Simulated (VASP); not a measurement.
# Al (Fm-3m) in VASP: single point with PBE

Aim: the single point of Al with PBE.

All numbers are computed with VASP 6.6.1; they aren't measurements. Logs are shortened: lines on timing, memory, paths and dates and some standing lists are left out, and cuts for length are marked.

### 1 The cell of the first run

The structure is cubic, space group Fm-3m (No. 225). Conventional cell: a = 4.039 Å, b = 4.039 Å, c = 4.039 Å, α = 90.00°, β = 90.00°, γ = 90.00°. Within 3.8 Å of Al (site symmetry m-3m) lie 12 Al at 2.86 Å.

### 2 Single point, PBE, non-collinear spin, zero start, spin-orbit coupling (16.47 Å³/atom)

INCAR reads:

```
SYSTEM = Al
  PREC = Accurate
  ENCUT = 500
  EDIFF = 1E-6
  ISMEAR = 0
  SIGMA = 0.05
  LREAL = .FALSE.
  LASPH = .TRUE.
  NELM = 200
  ALGO = Normal
  ISIF = 2
  LWAVE = .FALSE.
  LCHARG = .FALSE.
  LNONCOLLINEAR = .TRUE.
  MAGMOM = 0 0 0
  LORBIT = 11
  LSORBIT = .TRUE.
  GGA_COMPAT = .FALSE.
  LORBMOM = .TRUE.
  GGA = PE
  NBANDS = 14
```

KPOINTS reads:

```
regular mesh
0
G
  18 18 18
  0 0 0
```

POSCAR reads:

```
Al
1.0
    0.0000000000      2.0195963936      2.0195963936
    2.0195963936      0.0000000000      2.0195963936
    2.0195963936      2.0195963936      0.0000000000
Al
1
Direct
    0.0000000000      0.0000000000      0.0000000000
```

Potentials or basis: VASP PAW PBE potentials, release 64 (Al).

Run with:

```
cat potpaw_PBE.64/Al/POTCAR > POTCAR
mpirun -np 1 vasp_ncl > vasp.out
```

OUTCAR:

```text
SYSTEM = Al
   PREC = Accurate
   ENCUT = 500
   EDIFF = 1E-6
   ISMEAR = 0
   LREAL = .FALSE.
   LASPH = .TRUE.
   NELM = 200
   ISIF = 2
   LNONCOLLINEAR = .TRUE.
   LORBIT = 11
   LSORBIT = .TRUE.
   GGA = PE

 ion  position               nearest neighbor table
   1  0.000  0.000  0.000-

  LATTYP: Found a face centered cubic cell.
 ALAT       =     4.0391927872

  Lattice vectors:

 A1 = (   0.0000000000,   2.0195963936,   2.0195963936)
 A2 = (   2.0195963936,   0.0000000000,   2.0195963936)
 A3 = (   2.0195963936,   2.0195963936,   0.0000000000)

Analysis of symmetry for initial positions (statically):
=====================================================================
 Subroutine PRICEL returns:
 Original cell was already a primitive cell.

 Routine SETGRP: Setting up the symmetry group for a
 face centered cubic supercell.

 Subroutine GETGRP returns: Found 48 space group operations
 (whereof 48 operations were pure point group operations)
 out of a pool of 48 trial point group operations.

The static configuration has the point symmetry O_h .

Analysis of symmetry for dynamics (positions and initial velocities):
=====================================================================
 Subroutine PRICEL returns:
 Original cell was already a primitive cell.

 Routine SETGRP: Setting up the symmetry group for a
 face centered cubic supercell.

 Subroutine GETGRP returns: Found 48 space group operations
 (whereof 48 operations were pure point group operations)
 out of a pool of 48 trial point group operations.

The dynamic configuration has the point symmetry O_h .

Analysis of structural, dynamic, and magnetic symmetry:
=====================================================================
 Subroutine PRICEL returns:
 Original cell was already a primitive cell.

 Routine SETGRP: Setting up the symmetry group for a
 face centered cubic supercell.

 Subroutine GETGRP returns: Found 48 space group operations
 (whereof 48 operations were pure point group operations)
 out of a pool of 48 trial point group operations.

The overall configuration has the point symmetry O_h .

 Subroutine INISYM returns: Found 48 space group operations
 (whereof 48 operations are pure point group operations),
 and found     1 'primitive' translations

----------------------------------------------------------------------------------------

                                     Primitive cell

  volume of cell :      16.4749

  direct lattice vectors                    reciprocal lattice vectors
     0.000000000  2.019596394  2.019596394    -0.247574219  0.247574219  0.247574219
     2.019596394  0.000000000  2.019596394     0.247574219 -0.247574219  0.247574219
     2.019596394  2.019596394  0.000000000     0.247574219  0.247574219 -0.247574219

  length of vectors
     2.856140610  2.856140610  2.856140610     0.428811126  0.428811126  0.428811126

  position of ions in fractional coordinates (direct lattice)
     0.000000000  0.000000000  0.000000000

  ion indices of the primitive-cell ions
   primitive index   ion index
                 1           1

----------------------------------------------------------------------------------------

 KPOINTS: regular mesh

Automatic generation of k-mesh.
 Grid dimensions read from file:
 generate k-points for:   18   18   18

 Generating k-lattice:

  Cartesian coordinates                     Fractional coordinates (reciprocal lattice)
    -0.013754123  0.013754123  0.013754123     0.055555556  0.000000000  0.000000000
     0.013754123 -0.013754123  0.013754123     0.000000000  0.055555556  0.000000000
     0.013754123  0.013754123 -0.013754123     0.000000000  0.000000000  0.055555556

  Length of vectors
     0.023822840  0.023822840  0.023822840

  Shift w.r.t. Gamma in fractional coordinates (k-lattice)
     0.000000000  0.000000000  0.000000000

 Subroutine IBZKPT returns following result:
 ===========================================

 Found    195 irreducible k-points:
[... 53 lines left out ...]
   ISYM   =      2    0-nonsym 1-usesym 2-fastsym
   POTIM  = 0.5000    time-step for ionic-motion
   TEBEG  =    0.0;   TEEND  =   0.0 temperature during run
   PSTRESS=    0.0 pullay stress
   NELECT =       3.0000    total number of electrons
   NUPDOWN=      -1.0000    fix difference up-down
   EMIN   =  10.00;   EMAX   =-10.00  energy-range for DOS
   EFERMI =   0.00;   METHOD = LEGACY
   ISMEAR =     0;   SIGMA  =   0.05  broadening in eV -4-tet -1-fermi 0-gaus
   EFERMI_NEDOS =   21; number of points for ismear=-14 and -15
   IALGO  =     38    algorithm
   IMIX   =      4    mixing-type and parameters
     AMIX     =   0.40;   BMIX     =  1.00
     AMIX_MAG =   1.60;   BMIX_MAG =  1.00
  volume/ion in A,a.u.               =      16.47       111.18
  Fermi-wavevector in a.u.,A,eV,Ry     =   0.927913  1.753502 11.714927  0.861023
  Thomas-Fermi vector in A             =   2.054034
   LORBIT       =     11    0 simple, 1 ext, 2 COOP (PROOUT), +10 PAW based schemes
   GGA     = PE    functional components
   LHFCALC =     F    Hartree Fock is set to
   AEXX    =    0.0000 exact exchange contribution
   IVDW    =     0    specifies the selected vdW correction
   LEPSILON=     F    determine dielectric tensor
   LRPA    =     F    only Hartree local field effects (RPA)
 Gauss-broadening in eV      SIGMA  =   0.05
  energy-cutoff  :      500.00
  volume of cell :       16.47
 maximum number of plane-waves:       888
 NGX is ok and might be reduce to    24

 number of electron       3.0000000 magnetization      -0.0000000     -0.0000000     -0.0000000

 number of electron       3.0000000 magnetization       0.0000000      0.0000000      0.0000000

 Free energy of the ion-electron system (eV)
  ---------------------------------------------------
  ext. energy  EPLUGINS =         0.00000000
  ---------------------------------------------------
  free energy    TOTEN  =        -3.74328837 eV

  energy without entropy =       -3.74217412  energy(sigma->0) =       -3.74273124

 E-fermi :   8.0057     XC(G=0): -10.2020

 val. band max:        8.0003586038   @ k =  -0.2778   0.2778   0.0556
 cond. band min:       8.0070062307   @ k =  -0.2778   0.5000   0.2222
 fundamental gap:      0.0066476269
 Fermi energy:         8.0056679881

 k-point     1 :       0.0000    0.0000    0.0000
  band No.  band energies     occupation
      1      -3.1287      1.00000
      2      -3.1287      1.00000
      3      20.6439      0.00000
      4      20.6439      0.00000
      5      20.6439      0.00000
      6      20.6439      0.00000
      7      20.6439      0.00000
      8      20.6439      0.00000
      9      22.1040      0.00000
     10      22.1040      0.00000
     11      22.1692      0.00000
     12      22.1692      0.00000
     13      22.1692      0.00000
     14      22.1692      0.00000
[... 377 lines left out ...]
      1      -1.4859      1.00000
      2      -1.4859      1.00000
      3      11.8604      0.00000
      4      11.8604      0.00000
      5      17.3105      0.00000
      6      17.3105      0.00000
      7      20.1648      0.00000
      8      20.1648      0.00000
      9      21.9115      0.00000
     10      21.9115      0.00000
     11      22.9636      0.00000
     12      22.9636      0.00000
     13      23.4117      0.00000
     14      23.4117      0.00000

 [... further k-points ...]

------------------------ aborting loop because EDIFF is reached ----------------------------------------

  FORCE on cell =-STRESS in cart. coord.  units (eV):
  Direction    XX          YY          ZZ          XY          YZ          ZX
  --------------------------------------------------------------------------------------
  -------------------------------------------------------------------------------------
  Total        0.0120388      0.0120388      0.0120388     -0.0000000      0.0000000      0.0000000
  in kB        1.1707673      1.1707673      1.1707673     -0.0000000      0.0000000      0.0000000
  external PRESSURE =       1.1707673 kB  Pullay stress =       0.0000000 kB

 VOLUME and BASIS-vectors are now :
 -----------------------------------------------------------------------------
  energy-cutoff  :      500.00
  volume of cell :       16.47
      direct lattice vectors                 reciprocal lattice vectors
     0.000000000  2.019596394  2.019596394    -0.247574219  0.247574219  0.247574219
     2.019596394  0.000000000  2.019596394     0.247574219 -0.247574219  0.247574219
     2.019596394  2.019596394  0.000000000     0.247574219  0.247574219 -0.247574219

 POSITION                                       TOTAL-FORCE (eV/Angst)
 -----------------------------------------------------------------------------------
      0.00000      0.00000      0.00000         0.000000      0.000000     -0.000000
 -----------------------------------------------------------------------------------
    total drift:                                0.000000     -0.000000     -0.000000

  FREE ENERGIE OF THE ION-ELECTRON SYSTEM (eV)
  ---------------------------------------------------
  free  energy   TOTEN  =        -3.7432883678 eV

  energy  without entropy=       -3.7421741188  energy(sigma->0) =       -3.74273124

 orbital moment (x)

 # of ion     p       tot
 --------------------------------
  1         0.000   0.000
 --------------------------------
            0.000   0.000

 orbital moment (y)

 # of ion     p       tot
 --------------------------------
  1         0.000   0.000
 --------------------------------
            0.000   0.000

 orbital moment (z)

 # of ion     p       tot
 --------------------------------
  1         0.000   0.000
 --------------------------------
            0.000   0.000

 Spin-Orbit-Coupling matrix elements

 Ion:    1  E_soc:     -0.0001095
 l=   1
     0.0000000    -0.0000183    -0.0000183
    -0.0000183     0.0000000    -0.0000183
    -0.0000183    -0.0000183     0.0000000
 l=   2
     0.0000000     0.0000000     0.0000000     0.0000000     0.0000000
     0.0000000     0.0000000     0.0000000     0.0000000     0.0000000
     0.0000000     0.0000000     0.0000000     0.0000000     0.0000000
     0.0000000     0.0000000     0.0000000     0.0000000     0.0000000
     0.0000000     0.0000000     0.0000000     0.0000000     0.0000000
 l=   3
     0.0000000     0.0000000     0.0000000     0.0000000     0.0000000     0.0000000     0.0000000
     0.0000000     0.0000000     0.0000000     0.0000000     0.0000000     0.0000000     0.0000000
     0.0000000     0.0000000     0.0000000     0.0000000     0.0000000     0.0000000     0.0000000
     0.0000000     0.0000000     0.0000000     0.0000000     0.0000000     0.0000000     0.0000000
     0.0000000     0.0000000     0.0000000     0.0000000     0.0000000     0.0000000     0.0000000
     0.0000000     0.0000000     0.0000000     0.0000000     0.0000000     0.0000000     0.0000000
     0.0000000     0.0000000     0.0000000     0.0000000     0.0000000     0.0000000     0.0000000

 total charge

# of ion       s       p       d       tot
------------------------------------------
    1        0.429   0.339   0.000   0.768

 magnetization (x)

# of ion       s       p       d       tot
------------------------------------------
    1        0.000   0.000   0.000   0.000

 magnetization (y)

# of ion       s       p       d       tot
------------------------------------------
    1        0.000  -0.000   0.000  -0.000

 magnetization (z)

# of ion       s       p       d       tot
------------------------------------------
    1        0.000   0.000   0.000   0.000
```

It took 55 s on 1 thread of Intel Xeon (Emerald Rapids), shared host; peak memory 0.22 GiB.

What came out:

| Item | Value |
| --- | --- |
| Free energy | -3.7433 eV |
| Pressure | 0.1 GPa |
| Net moment | 0.00 μB per cell |
| Valence electrons inside the program's atomic spheres | Al 0.77 |

Moments on the atoms (μB; x, y, z):
```
Al  0.00 0.00 0.00
```
